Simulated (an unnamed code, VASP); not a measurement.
# Hf2TeW2S: VASP beside the unnamed code

INCAR

```
PREC = Accurate
ENCUT = 520
EDIFF = 1E-6
ISMEAR = 0
SIGMA = 0.1
LREAL = False
LASPH = True
NELM = 150
ALGO = Normal
ISIF = 2
LWAVE = False
LCHARG = False
ISPIN = 2
MAGMOM = 0 0 0 0 0 0
LORBIT = 11
LMAXMIX = 4
GGA = PE
NBANDS = 43
```

KPOINTS

```
regular mesh
0
Gamma
  6 6 2
```

File POSCAR:

```
Hf2TeW2S
1.0
    4.1112852100      0.0000000000      0.0000000000
   -2.0556426100      3.5604774400      0.0000000000
    0.0000000000      0.0000000000      9.0627062100
Hf Te W S
2 1 2 1
Direct
    0.3333333300      0.6666666700      0.8018371100
    0.6666666700      0.3333333300      0.1981628900
    0.0000000000      0.0000000000      0.0000000000
    0.3333333300      0.6666666700      0.2137937400
    0.6666666700      0.3333333300      0.7862062600
    0.0000000000      0.0000000000      0.5000000000
```

Input for the unnamed code:

```yaml
crystal:
  lattice:
    - [4.11128521, 0.0, 0.0]
    - [-2.05564261, 3.56047744, 0.0]
    - [0.0, 0.0, 9.06270621]
  atoms:
    - { symbol: Hf, position: [0.33333333, 0.66666667, 0.80183711] }
    - { symbol: Hf, position: [0.66666667, 0.33333333, 0.19816289] }
    - { symbol: Te, position: [0.0, 0.0, 0.0] }
    - { symbol: W, position: [0.33333333, 0.66666667, 0.21379374] }
    - { symbol: W, position: [0.66666667, 0.33333333, 0.78620626] }
    - { symbol: S, position: [0.0, 0.0, 0.5] }
basis:
  ecutwfc: 420
kpoints:
  mp_grid: { grid: [6, 6, 2] }
hamiltonian:
  xc: pbe
scf:
  occupations: { method: gaussian, width: 0.1 }
  lower_state_search: "off"
output:
  forces: true
  stress: true
  eigenvalues: true
  populations: true
magnetization:
  spin_polarized: true
```

Alike in both runs: task single point; functional PBE; k mesh 6 × 6 × 2; occupations gaussian, width 0.1 eV; collinear spin.

```csv
,VASP,unnamed code
version,VASP 6.6.1,unnamed code
potentials or method,"VASP PAW PBE potentials, release 64 (Hf_pv, Te, W_sv, S)","scalar-relativistic, plane waves, PAW"
plane-wave cutoff (eV),520,420
valence electrons in the cell,60,102
```

|  | VASP | unnamed code | unnamed code less VASP |
| --- | --- | --- | --- |
| gap on the k mesh at the Fermi level (eV) | none | none | - |
| pressure (GPa) | 16.8 | 16.8 | +0.09 |
| traceless stress, the component that is largest in VASP (GPa) | -29.30 | -29.35 | -0.047 |
| rms of the force components (eV/Å) | 0.503 | 0.497 | -0.0058 |

Atom by atom the forces differ by 0.008 eV/Å (rms over components). A gap of «none» marks a metal or a gap that the smearing closes. VASP's potentials hold 60 valence electrons a cell and the unnamed code's 102, so a difference there can come from the potentials and not from the codes. The unnamed code's warnings: no starting moments, stability check not made.

Spin-orbit coupling is off throughout.

Run times:

|  | VASP | unnamed code |
| --- | --- | --- |
| wall time | not given | 34 s |
| run on | 1 core | 1 thread |
| processor | Intel Xeon Platinum 8488C (Sapphire Rapids) | Intel Xeon at 2.5 GHz (Skylake/Cascade Lake) |
| launch command | `mpirun -np 1 vasp_std > vasp.out` | `dft run input.yaml --threads 1 --pin off --max-ram 2560MiB --backend cpu --events-out ev --progress --plain --runs-dir out` |

Each run was timed once on a host shared with other jobs, which can slow it. A run may also have computed things that aren't shown. The unnamed code was a development build. These times show the scale of the cost.
